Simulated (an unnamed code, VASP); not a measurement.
## NaF in VASP and in the unnamed code

Contents of POSCAR:

```
NaF
1.0
    0.0000000000      2.3233012604      2.3233012604
    2.3233012604      0.0000000000      2.3233012604
    2.3233012604      2.3233012604      0.0000000000
Na F
1 1
Direct
    0.0000000000      0.0000000000      0.0000000000
    0.5000000000      0.5000000000      0.5000000000
```

Contents of INCAR.step1:

```
ALGO = Normal
EDIFF = 1E-5
ENCUT = 520
GGA = PE
GGA_COMPAT = F
ISIF = 2
ISMEAR = 0
LASPH = T
LCHARG = F
LREAL = F
LWAVE = T
NBANDS = 14
NELM = 120
PREC = Accurate
SIGMA = 0.05
```

INCAR.step2

```
AEXX = 0.3
ALGO = Normal
EDIFF = 1E-6
ENCUT = 520
GGA = PE
GGA_COMPAT = F
HFSCREEN = 0.20787
ISIF = 2
ISMEAR = 0
ISTART = 1
LASPH = T
LCHARG = F
LHFCALC = T
LREAL = F
LWAVE = F
NBANDS = 14
NELM = 120
PREC = Accurate
PRECFOCK = Normal
SIGMA = 0.05
```

Contents of KPOINTS:

```
k-points
0
Gamma
  6 6 6
```

Input for the unnamed code:

```yaml
crystal:
  lattice:
    - [0.0, 2.3233012604, 2.3233012604]
    - [2.3233012604, 0.0, 2.3233012604]
    - [2.3233012604, 2.3233012604, 0.0]
  atoms:
    - { symbol: Na, position: [0.0, 0.0, 0.0] }
    - { symbol: F, position: [0.5, 0.5, 0.5] }
basis:
  ecutwfc: 420
  ecutrho_ratio: 4
kpoints:
  mp_grid: { grid: [6, 6, 6] }
hamiltonian:
  xc: { preset: hse06, exx: { coeff: 0.3, omega: 0.20787 } }
scf:
  occupations: { method: gaussian, width: 0.05 }
  n_extra_bands: 9
output:
  forces: true
  stress: true
  eigenvalues: true
  populations: true
  dos: { projected: true, de: 0.02 }
  write_density: true
  write_potential: true
  elf: true
  volumetric_format: npy
```

Alike in both runs: task single point; functional PBE-based screened hybrid with a share of 0.3 of exact exchange and HFSCREEN = 0.20787; k mesh 6 × 6 × 6; occupations gaussian, width 0.05 eV; no spin polarisation.

|  | VASP | unnamed code |
| --- | --- | --- |
| version | VASP 6.6.1 | unnamed code |
| potentials or method | VASP PAW PBE potentials, release 64 (Na_pv, F) | scalar-relativistic, plane waves, PAW |
| plane-wave cutoff (eV) | 520 | 420 |
| valence electrons in the cell | 14 | 16 |

|  | VASP | unnamed code | unnamed code less VASP |
| --- | --- | --- | --- |
| gap on the k mesh at the Fermi level (eV) | 8.84 | 8.87 | +0.033 |
| least direct gap on the mesh (eV) | 8.84 | 8.87 | +0.033 |
| pressure (GPa) | -0.5 | -0.6 | -0.13 |

VASP's potentials were made for PBE, not for PBE-based screened hybrid. VASP's potentials hold 14 valence electrons a cell and the unnamed code's 16, so a difference there can come from the potentials and not from the codes. The unnamed code's warnings: stress exchange threshold loose, stress scf threshold loose.

Time and hardware:

- unnamed code: 3.6 s of wall time on 4 threads of an Arm Neoverse V2, started by `dft run input.yaml --threads 4 --pin off --max-ram 8192MiB --backend cpu --events-out ev --progress --plain --runs-dir out`.

Each run was timed once on a shared host, so it is rough. A run may also have computed things that aren't shown. The unnamed code was a development build.
